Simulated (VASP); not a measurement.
# NbN (I4/mmm) in VASP: further runs

NbN is run at these levels: LDA; tasks: electric field gradients.

All numbers are computed with VASP 6.6.1; they aren't measurements. Logs are shortened: lines on timing, memory, paths and dates and some standing lists are left out, and cuts for length are marked.

## (1) The cell of the first run

The structure is tetragonal, space group I4/mmm (No. 139). Conventional cell: a = 3.103 Å, b = 3.103 Å, c = 4.521 Å, α = 90.00°, β = 90.00°, γ = 90.00°. Within 2.9 Å of Nb (site symmetry 4/mmm) lie 6 N at 2.19 to 2.26 Å. N (site symmetry 4/mmm) has 6 Nb at 2.19 to 2.26 Å within 2.9 Å.

## (2) Electric field gradients, LDA (zz strain of +3 %)

The input, INCAR:

```
ALGO = Normal ; EDIFF = 1E-8
ENCUT = 520 ; GGA_COMPAT = False
ISIF = 2 ; ISMEAR = -1
LASPH = True ; LCHARG = False
LEFG = True ; LREAL = False
LWAVE = False ; NBANDS = 16
NELM = 120 ; PREC = Accurate
SIGMA = 0.08
```

The input, KPOINTS:

```
k-points
0
Gamma
  13 13 13
```

The input, POSCAR:

```
NbN
1.0
    0.0000000000      2.1945000000      2.2603350000
    2.1945000000      0.0000000000      2.2603350000
    2.1945000000      2.1945000000      0.0000000000
Nb N
1 1
Direct
    0.5000000000      0.5000000000      0.5000000000
    0.0000000000      0.0000000000      0.0000000000
```

Potentials or basis: VASP PAW LDA potentials, release 64 (Nb_sv, N).

Launch:

```bash
cat potpaw_LDA.64/Nb_sv/POTCAR potpaw_LDA.64/N/POTCAR > POTCAR
mpirun -np 1 vasp_std > vasp.out
```

OUTCAR:

```text
EDIFF = 1E-8
   ENCUT = 520
   ISIF = 2
   ISMEAR = -1
   LASPH = True
   LREAL = False
   NELM = 120
   PREC = Accurate

 ion  position               nearest neighbor table
   1  0.500  0.500  0.500-   2 2.19   2 2.19   2 2.19   2 2.19   2 2.26   2 2.26
   2  0.000  0.000  0.000-   1 2.19   1 2.19   1 2.19   1 2.19   1 2.26   1 2.26

  LATTYP: Found a body centered tetragonal cell.
 ALAT       =     3.1034916626
 C/A-ratio  =     1.4566399692

  Lattice vectors:

 A1 = (  -2.1945000000,   0.0000000000,   2.2603350000)
 A2 = (   2.1945000000,   0.0000000000,   2.2603350000)
 A3 = (   0.0000000000,   2.1945000000,  -2.2603350000)

Analysis of symmetry for initial positions (statically):
=====================================================================
 Subroutine PRICEL returns:
 Original cell was already a primitive cell.

 Routine SETGRP: Setting up the symmetry group for a
 body centered tetragonal supercell.

 Subroutine GETGRP returns: Found 16 space group operations
 (whereof 16 operations were pure point group operations)
 out of a pool of 16 trial point group operations.

The static configuration has the point symmetry D_4h.

Analysis of symmetry for dynamics (positions and initial velocities):
=====================================================================
 Subroutine PRICEL returns:
 Original cell was already a primitive cell.

 Routine SETGRP: Setting up the symmetry group for a
 body centered tetragonal supercell.

 Subroutine GETGRP returns: Found 16 space group operations
 (whereof 16 operations were pure point group operations)
 out of a pool of 16 trial point group operations.

The dynamic configuration has the point symmetry D_4h.

 Subroutine INISYM returns: Found 16 space group operations
 (whereof 16 operations are pure point group operations),
 and found     1 'primitive' translations

----------------------------------------------------------------------------------------

                                     Primitive cell

  volume of cell :      21.7708

  direct lattice vectors                    reciprocal lattice vectors
     0.000000000  2.194500000  2.260335000    -0.227842333  0.227842333  0.221206149
     2.194500000  0.000000000  2.260335000     0.227842333 -0.227842333  0.221206149
     2.194500000  2.194500000  0.000000000     0.227842333  0.227842333 -0.221206149

  length of vectors
     3.150388002  3.150388002  3.103491663     0.390840655  0.390840655  0.390840655

  position of ions in fractional coordinates (direct lattice)
     0.500000000  0.500000000  0.500000000
     0.000000000  0.000000000  0.000000000

  ion indices of the primitive-cell ions
   primitive index   ion index
                 1           1
                 2           2

----------------------------------------------------------------------------------------

 KPOINTS: k-points

Automatic generation of k-mesh.
 Grid dimensions read from file:
 generate k-points for:   13   13   13

 Generating k-lattice:

  Cartesian coordinates                     Fractional coordinates (reciprocal lattice)
    -0.017526333  0.017526333  0.017015858     0.076923077  0.000000000  0.000000000
     0.017526333 -0.017526333  0.017015858     0.000000000  0.076923077  0.000000000
     0.017526333  0.017526333 -0.017015858     0.000000000  0.000000000  0.076923077

  Length of vectors
     0.030064666  0.030064666  0.030064666

  Shift w.r.t. Gamma in fractional coordinates (k-lattice)
     0.000000000  0.000000000  0.000000000

 Subroutine IBZKPT returns following result:
 ===========================================

 Found    196 irreducible k-points:

 Following reciprocal coordinates:
            Coordinates               Weight
  0.000000  0.000000  0.000000      1.000000
  0.076923 -0.000000  0.000000      8.000000
  0.153846 -0.000000  0.000000      8.000000
  0.230769 -0.000000  0.000000      8.000000
  0.307692 -0.000000  0.000000      8.000000
  0.384615 -0.000000  0.000000      8.000000
[... 16 lines left out ...]
  0.384615  0.153846  0.000000      8.000000
  0.461538  0.153846  0.000000      8.000000
 [... further k-points ...]
   k-points           NKPTS =    196   k-points in BZ     NKDIM =    196   number of bands    NBANDS=     16
   number of dos      NEDOS =    301   number of ions     NIONS =      2
   total plane-waves  NPLWV =  13824
   dimension x,y,z NGX =    24 NGY =   24 NGZ =   24
   dimension x,y,z NGXF=    48 NGYF=   48 NGZF=   48
   ions per type =               1   1
   NGX,Y,Z   is equivalent  to a cutoff of  12.66, 12.66, 12.86 a.u.
   NGXF,Y,Z  is equivalent  to a cutoff of  25.33, 25.33, 25.71 a.u.
 SYSTEM =  unknown system
   PREC   = accura    normal or accurate (medium, high low for compatibility)
   ISTART =      0    job   : 0-new  1-cont  2-samecut
   ICHARG =      2    charge: 1-file 2-atom 10-const
   ISPIN  =      1    spin polarized calculation?
   LNONCOLLINEAR =      F non collinear calculations
   LSORBIT =      F    spin-orbit coupling
   LASPH  =      T    aspherical Exc in radial PAW
   ENCUT  =  520.0 eV  38.22 Ry    6.18 a.u.   5.86  5.86  5.77*2*pi/ulx,y,z
   NELM   =    120;   NELMIN=  2; NELMDL= -5     # of ELM steps
   EDIFF  = 0.1E-07   stopping-criterion for ELM
   LREAL  =      F    real-space projection
   EDIFFG = 0.1E-06   stopping-criterion for IOM
   NSW    =      0    number of steps for IOM
   IBRION =     -1    ionic relax: 0-MD 1-quasi-New 2-CG
   NFREE  =      0    steps in history (QN), initial steepest desc. (CG)
   ISIF   =      2    stress and relaxation
   ISYM   =      2    0-nonsym 1-usesym 2-fastsym
   POTIM  = 0.5000    time-step for ionic-motion
   TEBEG  =    0.0;   TEEND  =   0.0 temperature during run
   PSTRESS=    0.0 pullay stress
   NELECT =      18.0000    total number of electrons
   NUPDOWN=      -1.0000    fix difference up-down
   EMIN   =  10.00;   EMAX   =-10.00  energy-range for DOS
   EFERMI =   0.00;   METHOD = LEGACY
   ISMEAR =    -1;   SIGMA  =   0.08  broadening in eV -4-tet -1-fermi 0-gaus
   EFERMI_NEDOS =   21; number of points for ismear=-14 and -15
   IALGO  =     38    algorithm
   IMIX   =      4    mixing-type and parameters
     AMIX     =   0.40;   BMIX     =  1.00
     AMIX_MAG =   1.60;   BMIX_MAG =  1.00
  volume/ion in A,a.u.               =      10.89        73.46
  Fermi-wavevector in a.u.,A,eV,Ry     =   1.536530  2.903620 32.122322  2.360924
  Thomas-Fermi vector in A             =   2.643166
   LORBIT       =      0    0 simple, 1 ext, 2 COOP (PROOUT), +10 PAW based schemes
   GGA     = CA    functional components
   LHFCALC =     F    Hartree Fock is set to
   AEXX    =    0.0000 exact exchange contribution
   IVDW    =     0    specifies the selected vdW correction
   LEPSILON=     F    determine dielectric tensor
   LRPA    =     F    only Hartree local field effects (RPA)
 non-spin polarized calculation
  energy-cutoff  :      520.00
  volume of cell :       21.77
 maximum number of plane-waves:       598
   NGX = 11   NGY = 11   NGZ = 11

 number of electron      18.0000002 magnetization

 Free energy of the ion-electron system (eV)
  ---------------------------------------------------
  ext. energy  EPLUGINS =         0.00000000
  ---------------------------------------------------
  free energy    TOTEN  =       -22.77883760 eV

  energy without entropy =      -22.75814452  energy(sigma->0) =      -22.76849106

 E-fermi :  13.3555     XC(G=0): -13.4902

 val. band max:       13.3523199083   @ k =  -0.2308   0.1538   0.0000
 cond. band min:      13.3566536351   @ k =   0.3077   0.1538   0.0769
 fundamental gap:      0.0043337268
 Fermi energy:        13.3555118021

 k-point     1 :       0.0000    0.0000    0.0000
  band No.  band energies     occupation
      1     -42.7224      2.00000
      2     -18.5682      2.00000
      3     -18.5638      2.00000
      4     -18.5638      2.00000
      5      -3.8678      2.00000
      6      10.0342      2.00000
[... 8 lines left out ...]
     15      22.8082      0.00000
     16      35.4732      0.00000

 k-point     2 :       0.0769   -0.0000    0.0000
  band No.  band energies     occupation
      1     -42.7154      2.00000
      2     -18.6258      2.00000
      3     -18.5731      2.00000
      4     -18.5676      2.00000
      5      -3.7423      2.00000
      6       9.4306      2.00000
[... 8 lines left out ...]
     15      23.1829      0.00000
     16      34.2692      0.00000

 k-point     3 :       0.1538   -0.0000    0.0000
  band No.  band energies     occupation
      1     -42.6958      2.00000
      2     -18.7906      2.00000
      3     -18.5905      2.00000
      4     -18.5781      2.00000
      5      -3.3895      2.00000
      6       8.2514      2.00000
[... 8 lines left out ...]
     15      24.1450      0.00000
     16      32.2678      0.00000

 k-point     4 :       0.2308   -0.0000    0.0000
  band No.  band energies     occupation
      1     -42.6681      2.00000
      2     -19.0153      2.00000
      3     -18.6149      2.00000
      4     -18.5928      2.00000
      5      -2.8737      2.00000
      6       7.0054      2.00000
[... 8 lines left out ...]
     15      25.1290      0.00000
     16      30.7339      0.00000

 k-point     5 :       0.3077   -0.0000    0.0000
  band No.  band energies     occupation
      1     -42.6384      2.00000
      2     -19.2452      2.00000
      3     -18.6406      2.00000
      4     -18.6084      2.00000
      5      -2.2883      2.00000
      6       5.8735      2.00000
[... 8 lines left out ...]
     15      25.4297      0.00000
     16      28.6473      0.00000

 k-point     6 :       0.3846   -0.0000    0.0000
  band No.  band energies     occupation
      1     -42.6137      2.00000
      2     -19.4296      2.00000
      3     -18.6618      2.00000
      4     -18.6212      2.00000
      5      -1.7526      2.00000
      6       4.9831      2.00000
[... 8 lines left out ...]
     15      25.5686      0.00000
     16      26.7701      0.00000
[... 267 lines left out ...]
 k-point    21 :       0.2308    0.1538    0.0000
  band No.  band energies     occupation
      1     -42.6694      2.00000
      2     -18.9028      2.00000
      3     -18.6544      2.00000
      4     -18.6517      2.00000
      5      -3.1010      2.00000
      6       6.7030      2.00000
[... 8 lines left out ...]
     15      25.5176      0.00000
     16      30.1127      0.00000

 k-point    22 :       0.3077    0.1538    0.0000
  band No.  band energies     occupation
      1     -42.6436      2.00000
      2     -19.0856      2.00000
      3     -18.6851      2.00000
      4     -18.6762      2.00000
      5      -2.7210      2.00000
      6       6.1669      2.00000
[... 8 lines left out ...]
     15      25.9975      0.00000
     16      28.5609      0.00000

 k-point    23 :       0.3846    0.1538    0.0000
  band No.  band energies     occupation
      1     -42.6177      2.00000
      2     -19.2632      2.00000
      3     -18.7290      2.00000
      4     -18.6870      2.00000
      5      -2.3067      2.00000
      6       5.6999      2.00000
[... 8 lines left out ...]
     15      25.3741      0.00000
     16      27.7356      0.00000

 k-point    24 :       0.4615    0.1538    0.0000
  band No.  band energies     occupation
      1     -42.5978      2.00000
      2     -19.3964      2.00000
      3     -18.7737      2.00000
      4     -18.6844      2.00000
      5      -1.9411      2.00000
      6       5.2804      2.00000
[... 8 lines left out ...]
     15      24.9888      0.00000
     16      26.8191      0.00000

 [... further k-points ...]
[... 5 lines left out ...]
  --------------------------------------------------------------------------------------
  -------------------------------------------------------------------------------------
  Total       -1.5063067     -1.5063067     -3.3940892      0.0000000      0.0000000      0.0000000
  in kB     -110.8536571   -110.8536571   -249.7812604      0.0000000      0.0000000      0.0000000
  external PRESSURE =    -157.1628582 kB  Pullay stress =       0.0000000 kB

 VOLUME and BASIS-vectors are now :
 -----------------------------------------------------------------------------
  energy-cutoff  :      520.00
  volume of cell :       21.77
      direct lattice vectors                 reciprocal lattice vectors
     0.000000000  2.194500000  2.260335000    -0.227842333  0.227842333  0.221206149
     2.194500000  0.000000000  2.260335000     0.227842333 -0.227842333  0.221206149
     2.194500000  2.194500000  0.000000000     0.227842333  0.227842333 -0.221206149

 POSITION                                       TOTAL-FORCE (eV/Angst)
 -----------------------------------------------------------------------------------
      2.19450      2.19450      2.26033        -0.000000      0.000000     -0.000000
      0.00000      0.00000      0.00000         0.000000     -0.000000      0.000000
 -----------------------------------------------------------------------------------
    total drift:                                0.000000     -0.000000      0.000000

  FREE ENERGIE OF THE ION-ELECTRON SYSTEM (eV)
  ---------------------------------------------------
  free  energy   TOTEN  =       -22.7788375957 eV

  energy  without entropy=      -22.7581445200  energy(sigma->0) =      -22.76849106

 Electric field gradients (V/A^2)
---------------------------------------------------------------------
 ion       V_xx      V_yy      V_zz      V_xy      V_xz      V_yz
---------------------------------------------------------------------
   1     -26.269   -26.269    52.539     0.001     0.000     0.000
   2      -5.436    -5.436    10.872    -0.001    -0.001    -0.001
---------------------------------------------------------------------

 Electric field gradients after diagonalization (V/A^2)
 (convention: |V_zz| > |V_xx| > |V_yy|)
----------------------------------------------------------------------
 ion       V_xx      V_yy      V_zz     asymmetry (V_yy - V_xx)/ V_zz
----------------------------------------------------------------------
   1     -26.270   -26.269    52.539       0.000
   2      -5.437    -5.435    10.872       0.000
----------------------------------------------------------------------

           NMR quadrupolar parameters

 Cq : quadrupolar parameter    Cq=e*Q*V_zz/h
 eta: asymmetry parameters     (V_yy - V_xx)/ V_zz
 Q  : nuclear electric quadrupole moment in mb (millibarn)
----------------------------------------------------------------------
 ion       Cq(MHz)       eta       Q (mb)
----------------------------------------------------------------------
   1       0.127       0.000       1.000
   2       0.026       0.000       1.000
----------------------------------------------------------------------
```

Wall time 47 s (1 thread of Intel Xeon 6975P-C, shared host); peak memory 0.18 GiB.

What came out:

```
Free energy            : -22.7788 eV
Pressure               : -15.7 GPa
Band gap on the k mesh : zero (band 9 reaches 14.63 eV, above the bottom of band 10 at 11.51 eV)
```

Levels at points of the mesh, in eV from the Fermi level:
```csv
k point,band 7,band 8,band 9,band 10,band 11,band 12
"(0.00, 0.00, 0.00)",-3.20,-3.20,-2.17,-1.84,-1.84,-0.42
```

Electric field gradients, principal values (V/Å²):
```csv
atom,least,middle,greatest (by size)
1 Nb,-26.269,-26.270,52.539
2 N,-5.435,-5.437,10.872
```

Caveat: the cell differs from its parent crystal (zz strain of +3 %); without QUAD_EFG the Cq values of the log hold for a quadrupole moment of 1 mb, not for the nuclei.

(Continued in part 2 of 2.)
